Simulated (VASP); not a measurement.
A run of VASP 6.6.1 is set up as follows.

The input INCAR:

```
  PREC = Accurate
  ENCUT = 520
  EDIFF = 1E-6
  ISMEAR = -1
  SIGMA = 0.01
  LREAL = Auto
  LASPH = True
  NELM = 60
  ALGO = Normal
  ISIF = 2
  LWAVE = False
  LCHARG = False
  GGA = PE
  IBRION = 2
  NSW = 60
  EDIFFG = -0.03
  LUSENCCL = False
```

KPOINTS

```
Automatic mesh
0
Gamma
  3 3 3
```

POSCAR

```
Si26SnC27
1.0
    0.0000000000      6.5370000000      6.5370000000
    6.5370000000      0.0000000000      6.5370000000
    6.5370000000      6.5370000000      0.0000000000
Sn Si C
1 26 27
Direct
    0.0000000000      0.0000000000      0.0000000000
    0.0000000000      0.0000000000      0.3333333333
    0.0000000000      0.0000000000      0.6666666667
    0.0000000000      0.3333333333      0.0000000000
    0.0000000000      0.3333333333      0.3333333333
    0.0000000000      0.3333333333      0.6666666667
    0.0000000000      0.6666666667      0.0000000000
    0.0000000000      0.6666666667      0.3333333333
    0.0000000000      0.6666666667      0.6666666667
    0.3333333333      0.0000000000      0.0000000000
    0.3333333333      0.0000000000      0.3333333333
    0.3333333333      0.0000000000      0.6666666667
    0.3333333333      0.3333333333      0.0000000000
    0.3333333333      0.3333333333      0.3333333333
    0.3333333333      0.3333333333      0.6666666667
    0.3333333333      0.6666666667      0.0000000000
    0.3333333333      0.6666666667      0.3333333333
    0.3333333333      0.6666666667      0.6666666667
    0.6666666667      0.0000000000      0.0000000000
    0.6666666667      0.0000000000      0.3333333333
    0.6666666667      0.0000000000      0.6666666667
    0.6666666667      0.3333333333      0.0000000000
    0.6666666667      0.3333333333      0.3333333333
    0.6666666667      0.3333333333      0.6666666667
    0.6666666667      0.6666666667      0.0000000000
    0.6666666667      0.6666666667      0.3333333333
    0.6666666667      0.6666666667      0.6666666667
    0.0833333333      0.0833333333      0.0833333333
    0.0833333333      0.0833333333      0.4166666667
    0.0833333333      0.0833333333      0.7500000000
    0.0833333333      0.4166666667      0.0833333333
    0.0833333333      0.4166666667      0.4166666667
    0.0833333333      0.4166666667      0.7500000000
    0.0833333333      0.7500000000      0.0833333333
    0.0833333333      0.7500000000      0.4166666667
    0.0833333333      0.7500000000      0.7500000000
    0.4166666667      0.0833333333      0.0833333333
    0.4166666667      0.0833333333      0.4166666667
    0.4166666667      0.0833333333      0.7500000000
    0.4166666667      0.4166666667      0.0833333333
    0.4166666667      0.4166666667      0.4166666667
    0.4166666667      0.4166666667      0.7500000000
    0.4166666667      0.7500000000      0.0833333333
    0.4166666667      0.7500000000      0.4166666667
    0.4166666667      0.7500000000      0.7500000000
    0.7500000000      0.0833333333      0.0833333333
    0.7500000000      0.0833333333      0.4166666667
    0.7500000000      0.0833333333      0.7500000000
    0.7500000000      0.4166666667      0.0833333333
    0.7500000000      0.4166666667      0.4166666667
    0.7500000000      0.4166666667      0.7500000000
    0.7500000000      0.7500000000      0.0833333333
    0.7500000000      0.7500000000      0.4166666667
    0.7500000000      0.7500000000      0.7500000000
```

Potentials or basis: VASP PAW PBE potentials, release 64 (Sn_d, Si, C).

Command:

```console
$ cat potpaw_PBE.64/Sn_d/POTCAR potpaw_PBE.64/Si/POTCAR potpaw_PBE.64/C/POTCAR > POTCAR
$ mpirun -np 1 vasp_std > vasp.out
```

(1) What does it give for the band gap on the k mesh?

(2) Predict the energy gained by relaxing.

Answers

(1) 1.46 eV.

(2) 41.4 meV/atom.

Caveat: spin-orbit coupling is left out, which moves the levels of the heavy elements.

Run time: the PBE relaxation behind this (54 atoms in its input) took 7.1 min (wall time) on one NVIDIA H100 GPU, with one MPI rank of AMD EPYC 7R13 (Zen 3). The host and GPU were shared, so the time is rough.
